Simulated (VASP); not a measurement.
# CaB6 (P1) in VASP: further runs

The runs below take CaB6 through single point, with PBE.

All numbers are computed with VASP 6.6.1; they aren't measurements. Logs are shortened: lines on timing, memory, paths and dates and some standing lists are left out, and cuts for length are marked.

**1. The cell of the first run**

The typed cell holds 14 atoms: a = 8.294 Å, b = 4.147 Å, c = 4.147 Å, α = 90.00°, β = 90.00°, γ = 90.00°.

**2. Single point, PBE**

INCAR reads:

```
SYSTEM = CaB6
PREC = Accurate ; ENCUT = 520
EDIFF = 1E-7 ; ISMEAR = 0
SIGMA = 0.05 ; LREAL = .False.
LASPH = .True. ; NELM = 100
ALGO = Normal ; ISIF = 2
LWAVE = .False. ; LCHARG = .False.
GGA = PE ; NBANDS = 41
```

KPOINTS reads:

```
regular mesh
0
Gamma
  2 4 4
  0 0 0
```

POSCAR reads:

```
CaB6
1.0
    8.2940071454      0.0000000000      0.0000000000
    0.0000000000      4.1470035727      0.0000000000
    0.0000000000      0.0000000000      4.1470035727
Ca B
2 12
Direct
   -0.0007265487     -0.0096937462      0.0602994417
    0.4867119029     -0.0006824204     -0.0573860128
    0.1060144975      0.5390091812      0.4790203252
    0.4026455417      0.5185546533      0.5120583966
    0.2604667397      0.5173393180      0.2152272079
    0.2451935433      0.5270142554      0.8045913010
    0.2437758932      0.2477017398      0.5087446787
    0.2533376163      0.8308999352      0.4989805202
    0.6085797747      0.4576014866      0.5504140423
    0.9051805561      0.4892030992      0.4673162118
    0.7564831920      0.4725797713      0.1916173898
    0.7614845140      0.4894989754      0.7983484803
    0.7572109464      0.1734271474      0.4770022416
    0.7515860417      0.7756402770      0.4858780478
```

Potentials or basis: VASP PAW PBE potentials, release 64 (Ca_sv, B).

On the command line:

```
$ cat potpaw_PBE.64/Ca_sv/POTCAR potpaw_PBE.64/B/POTCAR > POTCAR
$ mpirun -np 1 vasp_std > vasp.out
```

OUTCAR:

```text
SYSTEM = CaB6
   PREC = Accurate
   ENCUT = 520
   EDIFF = 1E-7
   ISMEAR = 0
   LREAL = .False.
   LASPH = .True.
   NELM = 100
   ISIF = 2
   GGA = PE

 ion  position               nearest neighbor table
   1  0.999  0.990  0.060-
   2  0.487  0.999  0.943-
   3  0.106  0.539  0.479-   7 1.67  10 1.68   5 1.69   8 1.72   6 1.78
   4  0.403  0.519  0.512-   5 1.70   7 1.73   9 1.73   6 1.78   8 1.79
   5  0.260  0.517  0.215-   7 1.66   3 1.69   4 1.70   6 1.71   8 1.75
   6  0.245  0.527  0.805-   7 1.69   5 1.71   3 1.78   4 1.78   8 1.79
   7  0.244  0.248  0.509-   5 1.66   3 1.67   6 1.69   8 1.73   4 1.73
   8  0.253  0.831  0.499-   3 1.72   7 1.73   5 1.75   6 1.79   4 1.79
   9  0.609  0.458  0.550-  12 1.64  13 1.73   4 1.73  14 1.79  11 1.93
  10  0.905  0.489  0.467-   3 1.68  11 1.68  14 1.74  13 1.80  12 1.82
  11  0.756  0.473  0.192-  12 1.63  10 1.68  13 1.71  14 1.75   9 1.93
  12  0.761  0.489  0.798-  11 1.63   9 1.64  14 1.76  10 1.82  13 1.87
  13  0.757  0.173  0.477-  14 1.65  11 1.71   9 1.73  10 1.80  12 1.87
  14  0.752  0.776  0.486-  13 1.65  10 1.74  11 1.75  12 1.76   9 1.79

  LATTYP: Found a simple tetragonal cell.
 ALAT       =     4.1470035727
 C/A-ratio  =     2.0000000000

  Lattice vectors:

 A1 = (   0.0000000000,   4.1470035727,   0.0000000000)
 A2 = (   0.0000000000,   0.0000000000,   4.1470035727)
 A3 = (   8.2940071454,   0.0000000000,   0.0000000000)

Analysis of symmetry for initial positions (statically):
=====================================================================
 Subroutine PRICEL returns:
 Original cell was already a primitive cell.

 Routine SETGRP: Setting up the symmetry group for a
 simple tetragonal supercell.

 Subroutine GETGRP returns: Found  1 space group operations
 (whereof  1 operations were pure point group operations)
 out of a pool of 16 trial point group operations.

The static configuration has the point symmetry C_1 .

Analysis of symmetry for dynamics (positions and initial velocities):
=====================================================================
 Subroutine PRICEL returns:
 Original cell was already a primitive cell.

 Routine SETGRP: Setting up the symmetry group for a
 simple tetragonal supercell.

 Subroutine GETGRP returns: Found  1 space group operations
 (whereof  1 operations were pure point group operations)
 out of a pool of 16 trial point group operations.

[... 132 lines left out ...]
   EMIN   =  10.00;   EMAX   =-10.00  energy-range for DOS
   EFERMI =   0.00;   METHOD = LEGACY
   ISMEAR =     0;   SIGMA  =   0.05  broadening in eV -4-tet -1-fermi 0-gaus
   EFERMI_NEDOS =   21; number of points for ismear=-14 and -15
   IALGO  =     38    algorithm
   IMIX   =      4    mixing-type and parameters
     AMIX     =   0.40;   BMIX     =  1.00
     AMIX_MAG =   1.60;   BMIX_MAG =  1.00
  volume/ion in A,a.u.               =      10.19        68.75
  Fermi-wavevector in a.u.,A,eV,Ry     =   1.198744  2.265298 19.551396  1.436987
  Thomas-Fermi vector in A             =   2.334625
   LORBIT       =      0    0 simple, 1 ext, 2 COOP (PROOUT), +10 PAW based schemes
   GGA     = PE    functional components
   LHFCALC =     F    Hartree Fock is set to
   AEXX    =    0.0000 exact exchange contribution
   IVDW    =     0    specifies the selected vdW correction
   LEPSILON=     F    determine dielectric tensor
   LRPA    =     F    only Hartree local field effects (RPA)
 non-spin polarized calculation
 Gauss-broadening in eV      SIGMA  =   0.05
  energy-cutoff  :      520.00
  volume of cell :      142.64
 maximum number of plane-waves:      3872
 NGX is ok and might be reduce to    64

 number of electron      56.0000001 magnetization

 Free energy of the ion-electron system (eV)
  ---------------------------------------------------
  ext. energy  EPLUGINS =         0.00000000
  ---------------------------------------------------
  free energy    TOTEN  =       -88.83345869 eV

  energy without entropy =      -88.83273479  energy(sigma->0) =      -88.83309674

 E-fermi :   4.7495     XC(G=0): -10.5531

 val. band max:        4.7007978461   @ k =   0.0000   0.5000   0.0000
 cond. band min:       4.8018229410   @ k =   0.0000   0.0000   0.5000
 fundamental gap:      0.1010250949
 Fermi energy:         4.7494646996

 k-point     1 :       0.0000    0.0000    0.0000
  band No.  band energies     occupation
      1     -36.3595      2.00000
      2     -36.2986      2.00000
      3     -17.4094      2.00000
      4     -17.3642      2.00000
      5     -17.3555      2.00000
      6     -17.3300      2.00000
[... 849 lines left out ...]
     39       9.7519      0.00000
     40       9.9901      0.00000
 [bands above 40 left out]

------------------------ aborting loop because EDIFF is reached ----------------------------------------

  FORCE on cell =-STRESS in cart. coord.  units (eV):
  Direction    XX          YY          ZZ          XY          YZ          ZX
  --------------------------------------------------------------------------------------
  -------------------------------------------------------------------------------------
  Total        1.4698148      1.5387326      2.9218922     -0.5021456     -0.8312982      2.8156606
  in kB       16.5097302     17.2838507     32.8202248     -5.6403626     -9.3375769     31.6269753
  external PRESSURE =      22.2046019 kB  Pullay stress =       0.0000000 kB

 VOLUME and BASIS-vectors are now :
 -----------------------------------------------------------------------------
  energy-cutoff  :      520.00
  volume of cell :      142.64
      direct lattice vectors                 reciprocal lattice vectors
     8.294007145  0.000000000  0.000000000     0.120568982  0.000000000  0.000000000
     0.000000000  4.147003573  0.000000000     0.000000000  0.241137964  0.000000000
     0.000000000  0.000000000  4.147003573     0.000000000  0.000000000  0.241137964

 POSITION                                       TOTAL-FORCE (eV/Angst)
 -----------------------------------------------------------------------------------
      8.28798      4.10680      0.25006         0.134616      0.105955     -0.635586
      4.03679      4.14417      3.90902         0.220384      0.044581      0.546159
      0.87928      2.23527      1.98650        -0.934249     -0.342397      1.003541
      3.33954      2.15045      2.12351         0.438909     -0.194879      0.438358
      2.16031      2.14541      0.89255        -0.069556      0.898411     -2.086754
      2.03364      2.18553      3.33664         0.467369      0.206801      0.176021
      2.02188      1.02722      2.10977         0.855512     -2.693150      0.212980
      2.10118      3.44574      2.06927        -0.022386      0.506280      0.504535
      5.04756      1.89767      2.28257        -1.157165      1.450333     -2.788305
      7.50757      2.02873      1.93796         0.025567      0.103863      1.704955
      6.27428      1.95979      0.79464        -0.802341      0.608364      0.513299
      6.31576      2.02995      3.31075         0.849820     -0.543652     -0.509589
      6.28031      0.71920      1.97813        -0.007085      0.469534      0.881727
      6.23366      3.21658      2.01494         0.000607     -0.620045      0.038659
 -----------------------------------------------------------------------------------
    total drift:                               -0.000096     -0.000111     -0.000008

  FREE ENERGIE OF THE ION-ELECTRON SYSTEM (eV)
  ---------------------------------------------------
  free  energy   TOTEN  =       -88.8334586887 eV

  energy  without entropy=      -88.8327347890  energy(sigma->0) =      -88.83309674
```

It took 2.4 min on 1 thread of Intel Xeon 8481C, shared host; peak memory 0.29 GiB.

What came out:

```
Free energy            : -88.8335 eV
Pressure               : 2.2 GPa
Largest force          : 3.349 eV/Å
Band gap on the k mesh : zero (bands 28 and 29 overlap by 0.13 eV)
```

Forces on the atoms (eV/Å):
```
Ca   0.135  0.106 -0.636
Ca   0.220  0.045  0.546
B   -0.934 -0.342  1.004
B    0.439 -0.195  0.438
B   -0.070  0.898 -2.087
B    0.467  0.207  0.176
B    0.856 -2.693  0.213
B   -0.022  0.506  0.505
B   -1.157  1.450 -2.788
B    0.026  0.104  1.705
B   -0.802  0.608  0.513
B    0.850 -0.544 -0.510
B   -0.007  0.470  0.882
B    0.001 -0.620  0.039
```

Caveat: the k points lie up to 0.38 Å⁻¹ apart; the atoms stand as in a frame of molecular dynamics; forces of over 1 eV/Å act on the atoms, so gaps and moduli don't describe the material at rest.

(Continued in part 2 of 2.)

The gap in the log of VASP goes by the Fermi energy; the results here count the filled bands.